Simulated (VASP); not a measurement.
# TiB16N18 (a cell with a defect) in VASP: notebook, part 2 of 3

VASP 6.6.1. The steps go on from the part before.

### Step 4. Single point, PBE

Contents of INCAR:

```
SYSTEM = TiB16N18
PREC = Accurate ; ENCUT = 520
EDIFF = 1E-6 ; ISMEAR = -1
SIGMA = 0.01 ; LREAL = Auto
LASPH = .True. ; NELM = 120
ALGO = Normal ; ISIF = 2
LWAVE = .False. ; LCHARG = .False.
GGA = PE ; NELECT = 152.0
NBANDS = 98 ; GGA_COMPAT = .False.
```

Contents of KPOINTS:

```
Automatic mesh
0
Gamma
  2 2 2
  0.5 0.5 0.5
```

Contents of POSCAR:

```
TiB16N18
1.0
    7.4650312800      0.0000000000      0.0000000000
   -3.7325156400      6.4649067300      0.0000000000
    0.0000000000      0.0000000000      6.4954828800
B Ti N
16 1 18
Direct
    0.0957367000      0.1976270300      0.2397513100
    0.0947460100      0.5328703500      0.2427506400
    0.2136312800      0.4695732600      0.7493964300
    0.0957724900      0.8681940400      0.2434815800
    0.2227682900      0.7983910700      0.7600820600
    0.4337829700      0.2016984500      0.1726322400
    0.5715921900      0.1150173200      0.8365304300
    0.4281184600      0.5317738300      0.2567265900
    0.4288377700      0.8668646300      0.2550726700
    0.5628079400      0.7901471000      0.7422616600
    0.7604629100      0.1975054400      0.2565816900
    0.9038421200      0.1270907500      0.7315594300
    0.7598674900      0.5319742000      0.2615661600
    0.8847608200      0.4602253800      0.7573107900
    0.7615288100      0.8654594300      0.2547844500
    0.8984449800      0.7852008300      0.7021490400
    0.4241804800      0.3101448400      0.6877518300
    0.1228871800      0.2554801500      0.7068065400
    0.2040499800      0.0877255400      0.2253210100
    0.1059072400      0.5754409400      0.7929021000
    0.2055675700      0.4220250500      0.2392509900
    0.1229031800      0.9028734500      0.6963590400
    0.2057202600      0.7552429300      0.2466832400
    0.4708351400      0.2214418200      0.9330492900
    0.5396423400      0.0872574600      0.2576758800
    0.4335101100      0.5713593300      0.7253835600
    0.5364840600      0.4196144500      0.2696145500
    0.4530893000      0.9006893100      0.7842625800
    0.5388862600      0.7549168200      0.2594405600
    0.7846911600      0.2314277100      0.7735671400
    0.8725876400      0.0880703900      0.2534974900
    0.7735902300      0.5582430800      0.7009592700
    0.8717598400      0.4212933600      0.2507012500
    0.7866534700      0.9013842100      0.7208248200
    0.8717420900      0.7545496000      0.2487000800
```

Potentials or basis: VASP PAW PBE potentials, release 64 (B, Ti_sv, N).

Command:

```console
$ cat potpaw_PBE.64/B/POTCAR potpaw_PBE.64/Ti_sv/POTCAR potpaw_PBE.64/N/POTCAR > POTCAR
$ mpirun -np 1 vasp_std > vasp.out
```

OUTCAR:

```text
SYSTEM = TiB16N18
   PREC = Accurate
   ENCUT = 520
   EDIFF = 1E-6
   ISMEAR = -1
   LREAL = Auto
   LASPH = .True.
   NELM = 120
   ISIF = 2
   GGA = PE
   NELECT = 152.0

 ion  position               nearest neighbor table
   1  0.096  0.198  0.240-  19 1.41  31 1.45  21 1.45
   2  0.095  0.533  0.243-  21 1.43  23 1.44  33 1.44
   3  0.214  0.470  0.749-  20 1.41  18 1.42  26 1.43  17 2.43
   4  0.096  0.868  0.243-  19 1.42  23 1.44  35 1.45
   5  0.223  0.798  0.760-  22 1.38  20 1.46  28 1.50
   6  0.434  0.202  0.173-  19 1.52  25 1.53  27 1.54  24 1.57
   7  0.572  0.115  0.837-  28 1.43  30 1.44  24 1.48  17 2.42
[... 1372 lines left out ...]
  in kB      161.0344664    144.7586197    114.6477474    -56.0385119      0.9385295      5.5818624
  external PRESSURE =     140.1469445 kB  Pullay stress =       0.0000000 kB

 VOLUME and BASIS-vectors are now :
 -----------------------------------------------------------------------------
  energy-cutoff  :      520.00
  volume of cell :      313.48
      direct lattice vectors                 reciprocal lattice vectors
     7.465031280  0.000000000  0.000000000     0.133957912  0.077340636  0.000000000
    -3.732515640  6.464906730  0.000000000     0.000000000  0.154681273  0.000000000
     0.000000000  0.000000000  6.495482880     0.000000000  0.000000000  0.153953142

 POSITION                                       TOTAL-FORCE (eV/Angst)
 -----------------------------------------------------------------------------------
     -0.02297      1.27764      1.55730        -0.143836      0.087069      0.010528
     -1.28166      3.44496      1.57678        -0.207981      0.102197     -0.006141
     -0.15793      3.03575      4.86769         0.285833     -0.127210     -0.101384
     -2.52560      5.61279      1.58153        -0.163284      0.079863     -0.018968
     -1.31703      5.16152      4.93710         0.116612     -0.058884      0.028412
      2.48536      1.30396      1.12133        -0.108185      0.033704      0.036702
[... 27 lines left out ...]
      2.50796      5.82736      4.68211        -0.262822      0.128005      0.072119
      3.69121      4.87809      1.61543         0.152793     -0.082737      0.074376
 -----------------------------------------------------------------------------------
    total drift:                                0.018806      0.013815     -0.000917

  FREE ENERGIE OF THE ION-ELECTRON SYSTEM (eV)
  ---------------------------------------------------
  free  energy   TOTEN  =      -292.8880243435 eV

  energy  without entropy=     -292.8880243435  energy(sigma->0) =     -292.88802434
```

It took 18 min on 1 thread of Oxide Virtual Turin-like, shared host; peak memory 0.48 GiB.

Results:

```yaml
Free_energy: -292.8880 eV
Largest_force: 0.329 eV/Å
```

Forces on the atoms (eV/Å):
```
B   -0.144  0.087  0.011
B   -0.208  0.102 -0.006
B    0.286 -0.127 -0.101
B   -0.163  0.080 -0.019
B    0.117 -0.059  0.028
B   -0.108  0.034  0.037
B    0.052  0.011 -0.075
B   -0.148  0.120 -0.036
B   -0.210  0.137 -0.009
B    0.282 -0.155 -0.014
B   -0.226  0.149 -0.004
B    0.290 -0.138 -0.061
B   -0.130  0.083  0.075
B    0.065 -0.068  0.006
B   -0.154  0.109  0.002
B    0.189 -0.035 -0.017
Ti  -0.148  0.181  0.042
N   -0.167 -0.076  0.082
N    0.158 -0.061 -0.071
N   -0.238  0.172 -0.071
N    0.177 -0.092 -0.026
N   -0.050 -0.012 -0.002
N    0.178 -0.099  0.011
N    0.011 -0.068  0.009
N    0.139 -0.098 -0.002
N   -0.030  0.132  0.061
N    0.137 -0.049 -0.025
N   -0.270  0.094  0.060
N    0.187 -0.152  0.016
N   -0.157  0.144  0.069
N    0.208 -0.150 -0.024
N    0.041 -0.169 -0.105
N    0.147 -0.072  0.011
N   -0.263  0.128  0.072
N    0.153 -0.083  0.074
```

Caveat: the cell carries a net charge on a neutralising background, which shifts energy and pressure; the cell is charged against a uniform background, so pressure and absolute levels hang on convention.

### Step 5. Single point, PBE

Contents of INCAR:

```
PREC = Accurate ; ENCUT = 520
EDIFF = 1E-6 ; ISMEAR = -1
SIGMA = 0.01 ; LREAL = Auto
LASPH = True ; NELM = 120
ALGO = Normal ; ISIF = 2
LWAVE = False ; LCHARG = True
GGA = PE ; LELF = True
LVHAR = True ; NELECT = 152.0
NBANDS = 98 ; GGA_COMPAT = False
```

KPOINTS is that of step 4.

Contents of POSCAR:

```
TiB16N18
1.0
    7.4650312800      0.0000000000      0.0000000000
   -3.7325156400      6.4649067300      0.0000000000
    0.0000000000      0.0000000000      6.4954828800
B Ti N
16 1 18
Direct
    0.1400643400      0.1788853000      0.2494049700
    0.1409734700      0.5179007700      0.2192282400
    0.1538465200      0.4843832800      0.6826443800
    0.1407018100      0.8520258000      0.2587643600
    0.1538374500      0.8103598400      0.7443037700
    0.4678318400      0.1859012000      0.1862449100
    0.5153239200      0.1211824400      0.8025181300
    0.4790745700      0.5190713300      0.2537600800
    0.4760270700      0.8532268700      0.2319654200
    0.4998409200      0.8099973200      0.6941572400
    0.8055464300      0.1822717400      0.2352984000
    0.8499923300      0.1408139900      0.7255870500
    0.8063030800      0.5168563800      0.2587633500
    0.8185415900      0.4693106000      0.7509067600
    0.8085663600      0.8509261900      0.2574683500
    0.8247522800      0.7928164700      0.7620619000
    0.3678641800      0.3873063100      0.8482457900
    0.0749317000      0.2691008900      0.7233606900
    0.2491101100      0.0712241700      0.2753522000
    0.0402934700      0.5869398500      0.7100575900
    0.2554590200      0.4048866700      0.2019763000
    0.0407307300      0.9051114500      0.7846896600
    0.2512846900      0.7396289900      0.2283232200
    0.4357185700      0.2015743700      0.9513249400
    0.5858493500      0.0724176000      0.2258873600
    0.3759654100      0.5932806000      0.6565984100
    0.5859791000      0.4078068000      0.2698632600
    0.3864691700      0.9162242800      0.7279538600
    0.5862187800      0.7413744500      0.2443753800
    0.7297165900      0.2447794200      0.7401097200
    0.9183030700      0.0734954000      0.2497459800
    0.6973525600      0.5660677500      0.7835427000
    0.9193818900      0.4067944900      0.2329298600
    0.7235102300      0.9151489900      0.7203384600
    0.9178717800      0.7389970800      0.2678451800
```

Potentials or basis: VASP PAW PBE potentials, release 64 (B, Ti_sv, N).

Command:

```console
$ cat potpaw_PBE.64/B/POTCAR potpaw_PBE.64/Ti_sv/POTCAR potpaw_PBE.64/N/POTCAR > POTCAR
$ mpirun -np 1 vasp_std > vasp.out
```

OUTCAR:

```text
PREC = Accurate
   ENCUT = 520
   EDIFF = 1E-6
   ISMEAR = -1
   LREAL = Auto
   LASPH = True
   NELM = 120
   ISIF = 2
   GGA = PE
   NELECT = 152.0

 ion  position               nearest neighbor table
   1  0.140  0.179  0.249-  19 1.41  31 1.43  21 1.49
   2  0.141  0.518  0.219-  23 1.43  33 1.44  21 1.48
   3  0.154  0.484  0.683-  20 1.41  18 1.43  26 1.45  17 2.32
   4  0.141  0.852  0.259-  19 1.42  35 1.44  23 1.46
   5  0.154  0.810  0.744-  22 1.37  20 1.46  28 1.51
   6  0.468  0.186  0.186-  25 1.52  19 1.53  27 1.53  24 1.56
   7  0.515  0.121  0.803-  24 1.42  28 1.42  30 1.45
   8  0.479  0.519  0.254-  27 1.41  29 1.44  21 1.48
   9  0.476  0.853  0.232-  25 1.42  29 1.44  23 1.45
  10  0.500  0.810  0.694-  26 1.43  28 1.44  34 1.46
  11  0.806  0.182  0.235-  25 1.42  31 1.44  33 1.45
  12  0.850  0.141  0.726-  30 1.45  18 1.46  34 1.46
  13  0.806  0.517  0.259-  27 1.43  35 1.44  33 1.45
  14  0.819  0.469  0.751-  32 1.43  20 1.46  30 1.46
  15  0.809  0.851  0.257-  35 1.43  31 1.44  29 1.44
  16  0.825  0.793  0.762-  22 1.40  34 1.47  32 1.48
[... 260 lines left out ...]
 fundamental gap:      0.5891510296
 Fermi energy:         5.0247070521

 k-point     1 :       0.2500    0.2500    0.2500
  band No.  band energies     occupation
      1     -53.2043      2.00000
      2     -29.7701      2.00000
      3     -29.4837      2.00000
      4     -29.2665      2.00000
      5     -15.1935      2.00000
      6     -14.7651      2.00000
[... 1081 lines left out ...]
     87       8.9365      0.00000
     88       9.1334      0.00000
 [bands above 88 left out]

------------------------ aborting loop because EDIFF is reached ----------------------------------------

  FORCE on cell =-STRESS in cart. coord.  units (eV):
  Direction    XX          YY          ZZ          XY          YZ          ZX
  --------------------------------------------------------------------------------------
  -------------------------------------------------------------------------------------
  Total       28.6711148     37.1598220     25.3982733    -10.0601490     -0.4135164      0.3963527
  in kB      146.5378529    189.9235718    129.8103846    -51.4173464     -2.1134793      2.0257556
  external PRESSURE =     155.4239364 kB  Pullay stress =       0.0000000 kB

 VOLUME and BASIS-vectors are now :
 -----------------------------------------------------------------------------
  energy-cutoff  :      520.00
  volume of cell :      313.48
      direct lattice vectors                 reciprocal lattice vectors
     7.465031280  0.000000000  0.000000000     0.133957912  0.077340636  0.000000000
    -3.732515640  6.464906730  0.000000000     0.000000000  0.154681273  0.000000000
     0.000000000  0.000000000  6.495482880     0.000000000  0.000000000  0.153953142

 POSITION                                       TOTAL-FORCE (eV/Angst)
 -----------------------------------------------------------------------------------
      0.37789      1.15648      1.62001        -0.083771      0.047757     -0.035339
     -0.88070      3.34818      1.42399        -0.195511      0.126007      0.008781
     -0.65950      3.13149      4.43410         0.252795     -0.069620      0.012161
     -2.12986      5.50827      1.68080        -0.164535      0.071357      0.057818
     -1.87628      5.23890      4.83461         0.180279      0.033037     -0.102092
      2.79850      1.20183      1.20975        -0.099140      0.048375      0.039537
[... 27 lines left out ...]
      1.98522      5.91635      4.67895        -0.122756      0.092713     -0.007646
      4.09362      4.77755      1.73978         0.139672     -0.079047      0.053204
 -----------------------------------------------------------------------------------
    total drift:                                0.011814      0.001031     -0.000194

  FREE ENERGIE OF THE ION-ELECTRON SYSTEM (eV)
  ---------------------------------------------------
  free  energy   TOTEN  =      -291.3266608974 eV

  energy  without entropy=     -291.3266608974  energy(sigma->0) =     -291.32666090
```

Run time: 24 min. Hardware: 1 thread of Oxide Virtual Turin-like, shared host; peak memory 0.47 GiB.

Results:

```yaml
Free_energy: -291.3267 eV
Largest_force: 0.341 eV/Å
```

Forces in eV/Å, atoms in the order of the input:
```
B   -0.084  0.048 -0.035
B   -0.196  0.126  0.009
B    0.253 -0.070  0.012
B   -0.165  0.071  0.058
B    0.180  0.033 -0.102
B   -0.099  0.048  0.040
B    0.064 -0.082 -0.124
B   -0.050  0.099 -0.005
B   -0.249  0.081  0.012
B    0.185 -0.120 -0.074
B   -0.211  0.154 -0.024
B    0.170 -0.123  0.088
B   -0.154  0.112  0.021
B    0.197 -0.036 -0.060
B   -0.108  0.080  0.022
B    0.085 -0.057  0.007
Ti   0.117  0.113  0.001
N   -0.139  0.052 -0.036
N    0.104 -0.068 -0.079
N   -0.325  0.095 -0.042
N    0.160 -0.067 -0.130
N   -0.006 -0.049  0.016
N    0.189 -0.081  0.010
N   -0.004 -0.116  0.106
N    0.130 -0.054  0.039
N   -0.107  0.056 -0.063
N    0.096 -0.006 -0.069
N   -0.302  0.070  0.098
N    0.183 -0.182  0.017
N   -0.120  0.072  0.164
N    0.173 -0.117  0.021
N   -0.143  0.016  0.071
N    0.156 -0.114 -0.013
N   -0.123  0.093 -0.008
N    0.140 -0.079  0.053
```

Levels at points of the mesh, in eV from the Fermi level:
```
           k point  band 74  band 75  band 76  band 77  band 78  band 79
(0.25, 0.25, 0.25)    -1.81    -1.40    -0.58     0.24     0.65     0.90
```

Caveat: the cell carries a net charge on a neutralising background, which shifts energy and pressure; the cell is charged against a uniform background, so pressure and absolute levels hang on convention.

(Part 2 of 3 ends here.)
